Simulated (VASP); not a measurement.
TiS2, 3 atoms in the cell. It takes space group P-3m1 (No. 164, trigonal). Conventional cell: a = 3.412 Å, b = 3.412 Å, c = 5.695 Å, α = 90.00°, β = 90.00°, γ = 120.00°. Ti (site symmetry -3m) has 6 S at 2.43 Å within 3.2 Å. Within 3.2 Å of S (site symmetry 3m) lie 3 Ti at 2.43 Å. 

- Program: VASP 6.6.1
- Task: single point
- Functional: PBE-based screened hybrid with 50 % exact exchange
- Potentials or basis: VASP PAW PBE potentials, release 64 (Ti_sv, S)
- Cutoff: 400 eV
- k mesh: 5 × 5 × 3
- Occupations: fermi-dirac, width 0.05 eV
- Spin: no spin polarisation
- Dipole correction: no
- Grid for exact exchange (PRECFOCK): Normal
- Share of exact exchange: 0.5
- Further INCAR settings: ALGO = Normal; EDIFF = 1e-06; NBANDS = 19
- Screening parameter: 0.2 1/Å

Potentials or basis: VASP PAW PBE potentials, release 64 (Ti_sv, S).

Launch:

```sh
$ cat potpaw_PBE.64/Ti_sv/POTCAR potpaw_PBE.64/S/POTCAR > POTCAR
$ cp INCAR.step1 INCAR
$ mpirun -np 1 vasp_std > vasp.out
$ cp INCAR.step2 INCAR
$ mpirun -np 1 vasp_std > vasp.out
```

Hardware: 1 thread of Oxide Virtual Turin-like Processor, with other jobs on the host.

Task: Estimate the wall time of this run.

Result: It took 30 min on 1 thread of Oxide Virtual Turin-like Processor (shared host), peak memory 0.23 GiB. Counts: k points 12.
